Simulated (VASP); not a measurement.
NaTmI4: single point with PBE

The system is NaTmI4.

```xyz
6
Lattice="3.7489 0.0000 0.0000 0.0000 3.7489 0.0000 0.0000 0.0000 16.3578" Properties=species:S:1:pos:R:3 pbc="T T T"
Na    0.0000    0.0000    8.1789
Tm    0.0000    0.0000    0.0000
I     1.8745    1.8745    6.1131
I     1.8745    1.8745   14.5279
I     1.8745    1.8745    1.8299
I     1.8745    1.8745   10.2448
```

```
Program             : VASP 6.6.1
Task                : single point
Functional          : PBE
Potentials or basis : VASP PAW PBE potentials, release 64 (Na_pv, Tm_3, I), 4f in core
Cutoff              : 500 eV
k mesh              : 10 × 10 × 4
Occupations         : gaussian, width 0.1 eV
Spin                : no spin polarisation
```

- Pressure: 0.1 GPa
- Largest force: 0.035 eV/Å
- Band gap on the k mesh: zero (bands 22 and 23 overlap by 0.65 eV)

Forces in eV/Å, atoms in the order of the input:
```
Na   0.000  0.000  0.000
Tm   0.000  0.000  0.000
I    0.000  0.000  0.000
I    0.000  0.000 -0.035
I    0.000  0.000  0.035
I    0.000  0.000  0.000
```

Levels at points of the mesh, in eV from the Fermi level:
```
           k point  band 18  band 19  band 20  band 21  band 22  band 23  band 24  band 25  band 26  band 27
(0.00, 0.00, 0.00)    -1.49    -1.04    -0.12    -0.12     0.02     0.02     0.71     1.87     2.87     3.58
(0.50, 0.00, 0.00)    -2.09    -1.88    -0.98    -0.50     0.31     0.46     1.83     2.24     2.86     3.06
(0.50, 0.50, 0.00)    -2.45    -2.45    -2.27    -1.46    -0.44    -0.18     2.61     2.78     2.78     3.42
(0.00, 0.00, 0.50)    -1.63    -1.04    -0.12    -0.12     0.02     0.02     0.71     1.99     2.87     3.57
(0.50, 0.00, 0.50)    -2.03    -1.88    -1.02    -0.49     0.32     0.45     1.83     2.23     2.86     3.10
(0.50, 0.50, 0.50)    -2.45    -2.45    -2.31    -1.37    -0.50    -0.18     2.61     2.78     2.78     3.43
```

Run time: 3.5 min on 1 thread of Intel(R) Xeon(R) 6975P-C (Granite Rapids), with other jobs on the host, peak memory 0.55 GiB.

Caveat: spin-orbit coupling is left out, which moves the levels of the heavy elements; the 4f electrons are frozen in the core, so they carry no moment and show no levels; the run has no spin polarisation. Spin polarisation is off, so any magnetic state and its effect on volume and gap are missing.
